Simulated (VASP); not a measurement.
# TiH5 (P-3m1) in VASP: a series of runs

TiH5 is run at these levels: PBE; tasks: single point.

Everything below comes from runs of VASP 6.6.1. Logs are shortened: lines on timing, memory, paths and dates and some standing lists are left out, and cuts for length are marked.

## (1) The cell of the first run

The structure is trigonal, space group P-3m1 (No. 164). Conventional cell: a = 2.963 Å, b = 2.963 Å, c = 15.595 Å, α = 90.00°, β = 90.00°, γ = 120.00°. Within 2.5 Å of Ti (site symmetry 3m) lie 7 H at 1.87 to 1.95 Å. Within 2.5 Å of H (site symmetry 3m) lie 4 Ti at 1.87 to 1.95 Å and 6 H at 2.08 to 2.41 Å. Within 2.6 Å of H (site symmetry 3m) lie 3 Ti at 1.95 Å and 3 H at 2.41 Å. Within 1.0 Å of H (site symmetry 3m) lie 1 H at 0.75 Å. H (site symmetry 3m) has 1 H at 0.75 Å within 1.0 Å. Within 1.0 Å of H (site symmetry 3m) lie 1 H at 0.75 Å.

## (2) Single point, PBE

The input, INCAR:

```
SYSTEM = TiH5
ALGO = Normal ; EDIFF = 1E-6
ENCUT = 520 ; GGA = PE
ISIF = 2 ; ISMEAR = 0
LASPH = .TRUE. ; LCHARG = .FALSE.
LREAL = .FALSE. ; LWAVE = .FALSE.
NBANDS = 29 ; NELM = 80
PREC = Accurate ; SIGMA = 0.2
```

The input, KPOINTS:

```
k-points
0
G
  6 6 2
  0 0 0
```

The input, POSCAR:

```
TiH5
1.0
    2.9625680688      0.0000000000      0.0000000000
   -1.4812840344      2.5656592080      0.0000000000
    0.0000000000      0.0000000000     15.5948591614
Ti H
2 10
Direct
    0.6666666667      0.3333333333      0.9129022722
    0.3333333333      0.6666666667      0.0870977278
    0.3333333333      0.6666666667      0.9619125775
    0.0000000000      0.0000000000      0.8530696517
    0.0000000000      0.0000000000      0.1469303483
    0.6666666667      0.3333333333      0.0380874225
    0.3333333333      0.6666666667      0.3047228661
    0.3333333333      0.6666666667      0.3527675124
    0.6666666667      0.3333333333      0.6952771339
    0.6666666667      0.3333333333      0.6472324876
    0.0000000000      0.0000000000      0.4760008953
    0.0000000000      0.0000000000      0.5239991047
```

Potentials or basis: VASP PAW PBE potentials, release 64 (Ti_sv, H).

Run with:

```console
cat potpaw_PBE.64/Ti_sv/POTCAR potpaw_PBE.64/H/POTCAR > POTCAR
mpirun -np 1 vasp_std > vasp.out
```

OUTCAR:

```text
SYSTEM = TiH5
   EDIFF = 1E-6
   ENCUT = 520
   GGA = PE
   ISIF = 2
   ISMEAR = 0
   LASPH = .TRUE.
   LREAL = .FALSE.
   NELM = 80
   PREC = Accurate

 ion  position               nearest neighbor table
   1  0.667  0.333  0.913-   3 1.87   3 1.87   3 1.87
   2  0.333  0.667  0.087-   6 1.87   6 1.87   6 1.87
   3  0.333  0.667  0.962-   1 1.87   1 1.87   1 1.87
   4  0.000  0.000  0.853-
   5  0.000  0.000  0.147-
   6  0.667  0.333  0.038-   2 1.87   2 1.87   2 1.87
   7  0.333  0.667  0.305-   8 0.75
   8  0.333  0.667  0.353-   7 0.75
   9  0.667  0.333  0.695-  10 0.75
  10  0.667  0.333  0.647-   9 0.75
  11  0.000  0.000  0.476-  12 0.75
  12  0.000  0.000  0.524-  11 0.75

  LATTYP: Found a hexagonal cell.
 ALAT       =     2.9625680688
 C/A-ratio  =     5.2639665315

  Lattice vectors:

 A1 = (   2.9625680688,   0.0000000000,   0.0000000000)
 A2 = (  -1.4812840344,   2.5656592080,   0.0000000000)
 A3 = (   0.0000000000,   0.0000000000,  15.5948591614)

Analysis of symmetry for initial positions (statically):
=====================================================================
 Subroutine PRICEL returns:
 Original cell was already a primitive cell.

 Routine SETGRP: Setting up the symmetry group for a
 hexagonal supercell.

 Subroutine GETGRP returns: Found 12 space group operations
 (whereof 12 operations were pure point group operations)
 out of a pool of 24 trial point group operations.

The static configuration has the point symmetry D_3d.

Analysis of symmetry for dynamics (positions and initial velocities):
=====================================================================
 Subroutine PRICEL returns:
 Original cell was already a primitive cell.

 Routine SETGRP: Setting up the symmetry group for a
 hexagonal supercell.

 Subroutine GETGRP returns: Found 12 space group operations
 (whereof 12 operations were pure point group operations)
 out of a pool of 24 trial point group operations.

The dynamic configuration has the point symmetry D_3d.

 Subroutine INISYM returns: Found 12 space group operations
 (whereof 12 operations are pure point group operations),
 and found     1 'primitive' translations

----------------------------------------------------------------------------------------

                                     Primitive cell

  volume of cell :     118.5356

  direct lattice vectors                    reciprocal lattice vectors
     2.962568069  0.000000000  0.000000000     0.337544987  0.194881689  0.000000000
    -1.481284034  2.565659208  0.000000000     0.000000000  0.389763378  0.000000000
     0.000000000  0.000000000 15.594859161     0.000000000  0.000000000  0.064123695

  length of vectors
     2.962568069  2.962568069 15.594859161     0.389763378  0.389763378  0.064123695

  position of ions in fractional coordinates (direct lattice)
     0.666666667  0.333333333  0.912902272
     0.333333333  0.666666667  0.087097728
     0.333333333  0.666666667  0.961912578
     0.000000000  0.000000000  0.853069652
     0.000000000  0.000000000  0.146930348
     0.666666667  0.333333333  0.038087422
     0.333333333  0.666666667  0.304722866
     0.333333333  0.666666667  0.352767512
     0.666666667  0.333333333  0.695277134
     0.666666667  0.333333333  0.647232488
     0.000000000  0.000000000  0.476000895
     0.000000000  0.000000000  0.523999105

  ion indices of the primitive-cell ions
   primitive index   ion index
                 1           1
                 2           2
                 3           3
                 4           4
                 5           5
                 6           6
                 7           7
                 8           8
                 9           9
                10          10
                11          11
                12          12

----------------------------------------------------------------------------------------

 KPOINTS: k-points

Automatic generation of k-mesh.
 Grid dimensions read from file:
 generate k-points for:    6    6    2

 Generating k-lattice:

  Cartesian coordinates                     Fractional coordinates (reciprocal lattice)
     0.056257498  0.032480282  0.000000000     0.166666667 -0.000000000  0.000000000
     0.000000000  0.064960563  0.000000000     0.000000000  0.166666667  0.000000000
     0.000000000  0.000000000  0.032061848     0.000000000  0.000000000  0.500000000

  Length of vectors
     0.064960563  0.064960563  0.032061848

  Shift w.r.t. Gamma in fractional coordinates (k-lattice)
     0.000000000  0.000000000  0.000000000

 Subroutine IBZKPT returns following result:
 ===========================================

 Found     14 irreducible k-points:

 Following reciprocal coordinates:
            Coordinates               Weight
  0.000000  0.000000  0.000000      1.000000
  0.166667  0.000000  0.000000      6.000000
  0.333333 -0.000000  0.000000      6.000000
  0.500000  0.000000  0.000000      3.000000
  0.166667  0.166667  0.000000      6.000000
  0.333333  0.166667  0.000000     12.000000
  0.333333  0.333333  0.000000      2.000000
  0.000000  0.000000  0.500000      1.000000
  0.166667  0.000000  0.500000      6.000000
  0.333333 -0.000000  0.500000      6.000000
  0.500000  0.000000  0.500000      3.000000
  0.166667  0.166667  0.500000      6.000000
  0.333333  0.166667  0.500000     12.000000
  0.333333  0.333333  0.500000      2.000000
   k-points           NKPTS =     14   k-points in BZ     NKDIM =     14   number of bands    NBANDS=     29
   number of dos      NEDOS =    301   number of ions     NIONS =     12
   total plane-waves  NPLWV =  69120
   dimension x,y,z NGX =    24 NGY =   24 NGZ =  120
   dimension x,y,z NGXF=    48 NGYF=   48 NGZF=  240
   ions per type =               2  10
   NGX,Y,Z   is equivalent  to a cutoff of  13.47, 13.47, 12.79 a.u.
   NGXF,Y,Z  is equivalent  to a cutoff of  26.94, 26.94, 25.58 a.u.
 SYSTEM =  TiH5
   PREC   = accura    normal or accurate (medium, high low for compatibility)
   ISTART =      0    job   : 0-new  1-cont  2-samecut
   ICHARG =      2    charge: 1-file 2-atom 10-const
   ISPIN  =      1    spin polarized calculation?
   LNONCOLLINEAR =      F non collinear calculations
   LSORBIT =      F    spin-orbit coupling
   LASPH  =      T    aspherical Exc in radial PAW
   ENCUT  =  520.0 eV  38.22 Ry    6.18 a.u.   5.51  5.51 29.00*2*pi/ulx,y,z
   NELM   =     80;   NELMIN=  2; NELMDL= -5     # of ELM steps
   EDIFF  = 0.1E-05   stopping-criterion for ELM
   LREAL  =      F    real-space projection
   EDIFFG = 0.1E-04   stopping-criterion for IOM
   NSW    =      0    number of steps for IOM
   IBRION =     -1    ionic relax: 0-MD 1-quasi-New 2-CG
   NFREE  =      0    steps in history (QN), initial steepest desc. (CG)
   ISIF   =      2    stress and relaxation
   ISYM   =      2    0-nonsym 1-usesym 2-fastsym
   POTIM  = 0.5000    time-step for ionic-motion
   TEBEG  =    0.0;   TEEND  =   0.0 temperature during run
   PSTRESS=    0.0 pullay stress
   NELECT =      34.0000    total number of electrons
   NUPDOWN=      -1.0000    fix difference up-down
   EMIN   =  10.00;   EMAX   =-10.00  energy-range for DOS
   EFERMI =   0.00;   METHOD = LEGACY
   ISMEAR =     0;   SIGMA  =   0.20  broadening in eV -4-tet -1-fermi 0-gaus
   EFERMI_NEDOS =   21; number of points for ismear=-14 and -15
   IALGO  =     38    algorithm
   IMIX   =      4    mixing-type and parameters
     AMIX     =   0.40;   BMIX     =  1.00
     AMIX_MAG =   1.60;   BMIX_MAG =  1.00
  volume/ion in A,a.u.               =       9.88        66.66
  Fermi-wavevector in a.u.,A,eV,Ry     =   1.079655  2.040252 15.859689  1.165654
  Thomas-Fermi vector in A             =   2.215625
   LORBIT       =      0    0 simple, 1 ext, 2 COOP (PROOUT), +10 PAW based schemes
   GGA     = PE    functional components
   LHFCALC =     F    Hartree Fock is set to
   AEXX    =    0.0000 exact exchange contribution
   IVDW    =     0    specifies the selected vdW correction
   LEPSILON=     F    determine dielectric tensor
   LRPA    =     F    only Hartree local field effects (RPA)
 non-spin polarized calculation
 Gauss-broadening in eV      SIGMA  =   0.20
  energy-cutoff  :      520.00
  volume of cell :      118.54
 maximum number of plane-waves:      3250
 NGX is ok and might be reduce to    24
   NGX = 11   NGY = 11   NGZ = 57

 number of electron      33.9999999 magnetization

 Free energy of the ion-electron system (eV)
  ---------------------------------------------------
  ext. energy  EPLUGINS =         0.00000000
  ---------------------------------------------------
  free energy    TOTEN  =       -51.38645128 eV

  energy without entropy =      -51.34273345  energy(sigma->0) =      -51.36459237

 E-fermi :   0.7192     XC(G=0):  -7.6908

 val. band max:        0.6484190709   @ k =   0.1667   0.1667   0.5000
 cond. band min:       0.9055302669   @ k =   0.1667   0.0000   0.0000
 fundamental gap:      0.2571111960
 Fermi energy:         0.7192159549

 k-point     1 :       0.0000    0.0000    0.0000
  band No.  band energies     occupation
      1     -56.4480      2.00000
      2     -56.4261      2.00000
      3     -32.9600      2.00000
      4     -32.7820      2.00000
      5     -32.3907      2.00000
      6     -32.3907      2.00000
[... 21 lines left out ...]
     28       7.2255      0.00000
     29       9.3717      0.00000

 k-point     2 :       0.1667    0.0000    0.0000
  band No.  band energies     occupation
      1     -56.4294      2.00000
      2     -56.4101      2.00000
      3     -32.9312      2.00000
      4     -32.7746      2.00000
      5     -32.5103      2.00000
      6     -32.4956      2.00000
[... 21 lines left out ...]
     28       7.4189      0.00000
     29       9.1891      0.00000

 k-point     3 :       0.3333   -0.0000    0.0000
  band No.  band energies     occupation
      1     -56.3912      2.00000
      2     -56.3787      2.00000
      3     -32.8769      2.00000
      4     -32.7894      2.00000
      5     -32.7283      2.00000
      6     -32.7124      2.00000
[... 21 lines left out ...]
     28       7.2273      0.00000
     29       7.8040      0.00000

 k-point     4 :       0.5000    0.0000    0.0000
  band No.  band energies     occupation
      1     -56.3710      2.00000
      2     -56.3639      2.00000
      3     -32.8884      2.00000
      4     -32.8799      2.00000
      5     -32.7789      2.00000
      6     -32.7517      2.00000
[... 21 lines left out ...]
     28       6.7732      0.00000
     29       7.0532      0.00000

 k-point     5 :       0.1667    0.1667    0.0000
  band No.  band energies     occupation
      1     -56.4009      2.00000
      2     -56.3864      2.00000
      3     -32.8874      2.00000
      4     -32.7720      2.00000
      5     -32.6533      2.00000
      6     -32.6521      2.00000
[... 21 lines left out ...]
     28       7.5808      0.00000
     29       8.3788      0.00000
[... 190 lines left out ...]
     28       6.6668      0.00000
     29       7.0157      0.00000

 k-point    12 :       0.1667    0.1667    0.5000
  band No.  band energies     occupation
      1     -56.4009      2.00000
      2     -56.3864      2.00000
      3     -32.8874      2.00000
      4     -32.7720      2.00000
      5     -32.6533      2.00000
      6     -32.6521      2.00000
[... 21 lines left out ...]
     28       7.7151      0.00000
     29       8.2239      0.00000

 k-point    13 :       0.3333    0.1667    0.5000
  band No.  band energies     occupation
      1     -56.3710      2.00000
      2     -56.3639      2.00000
      3     -32.8552      2.00000
      4     -32.8243      2.00000
      5     -32.7610      2.00000
      6     -32.7389      2.00000
[... 21 lines left out ...]
     28       7.1754      0.00000
     29       7.4638      0.00000

 k-point    14 :       0.3333    0.3333    0.5000
  band No.  band energies     occupation
      1     -56.3587      2.00000
      2     -56.3587      2.00000
      3     -32.8067      2.00000
      4     -32.8067      2.00000
      5     -32.7224      2.00000
      6     -32.6925      2.00000
[... 21 lines left out ...]
     28       7.5840      0.00000
     29       7.8244      0.00000

------------------------ aborting loop because EDIFF is reached ----------------------------------------

  FORCE on cell =-STRESS in cart. coord.  units (eV):
  Direction    XX          YY          ZZ          XY          YZ          ZX
  --------------------------------------------------------------------------------------
  -------------------------------------------------------------------------------------
  Total       -0.1901884     -0.1901884     -0.0180158     -0.0000000      0.0000000      0.0000000
  in kB       -2.5706677     -2.5706677     -0.2435094     -0.0000000      0.0000000      0.0000000
  external PRESSURE =      -1.7949482 kB  Pullay stress =       0.0000000 kB

 VOLUME and BASIS-vectors are now :
 -----------------------------------------------------------------------------
  energy-cutoff  :      520.00
  volume of cell :      118.54
      direct lattice vectors                 reciprocal lattice vectors
     2.962568069  0.000000000  0.000000000     0.337544987  0.194881689  0.000000000
    -1.481284034  2.565659208  0.000000000     0.000000000  0.389763378  0.000000000
     0.000000000  0.000000000 15.594859161     0.000000000  0.000000000  0.064123695

 POSITION                                       TOTAL-FORCE (eV/Angst)
 -----------------------------------------------------------------------------------
      1.48128      0.85522     14.23658        -0.000000      0.000000      0.029442
     -0.00000      1.71044      1.35828        -0.000000     -0.000000     -0.029442
     -0.00000      1.71044     15.00089         0.000000     -0.000000      0.006822
      0.00000      0.00000     13.30350         0.000000     -0.000000      0.004424
      0.00000      0.00000      2.29136         0.000000      0.000000     -0.004424
      1.48128      0.85522      0.59397         0.000000      0.000000     -0.006822
     -0.00000      1.71044      4.75211         0.000000     -0.000000      0.007170
     -0.00000      1.71044      5.50136         0.000000      0.000000     -0.009881
      1.48128      0.85522     10.84275         0.000000      0.000000     -0.007170
      1.48128      0.85522     10.09350        -0.000000     -0.000000      0.009881
      0.00000      0.00000      7.42317         0.000000     -0.000000      0.009330
      0.00000      0.00000      8.17169         0.000000     -0.000000     -0.009330
 -----------------------------------------------------------------------------------
    total drift:                                0.000000     -0.000000      0.000000

  FREE ENERGIE OF THE ION-ELECTRON SYSTEM (eV)
  ---------------------------------------------------
  free  energy   TOTEN  =       -51.3864512817 eV

  energy  without entropy=      -51.3427334549  energy(sigma->0) =      -51.36459237
```

Wall time 85 s (1 thread of Intel Xeon 8259CL, shared host); peak memory 0.26 GiB.

What came out:

```yaml
Free_energy: -51.3865 eV
Pressure: -0.2 GPa
Largest_force: 0.029 eV/Å
Band_gap_on_the_k_mesh: zero (bands 17 and 18 overlap by 0.64 eV)
```

Forces in eV/Å, atoms in the order of the input:
```
Ti   0.000  0.000  0.029
Ti   0.000  0.000 -0.029
H    0.000  0.000  0.007
H    0.000  0.000  0.004
H    0.000  0.000 -0.004
H    0.000  0.000 -0.007
H    0.000  0.000  0.007
H    0.000  0.000 -0.010
H    0.000  0.000 -0.007
H    0.000  0.000  0.010
H    0.000  0.000  0.009
H    0.000  0.000 -0.009
```

Caveat: the k points lie up to 0.41 Å⁻¹ apart, too coarse for converged energies and pressures of a metal.

[end of part 1 of 2]
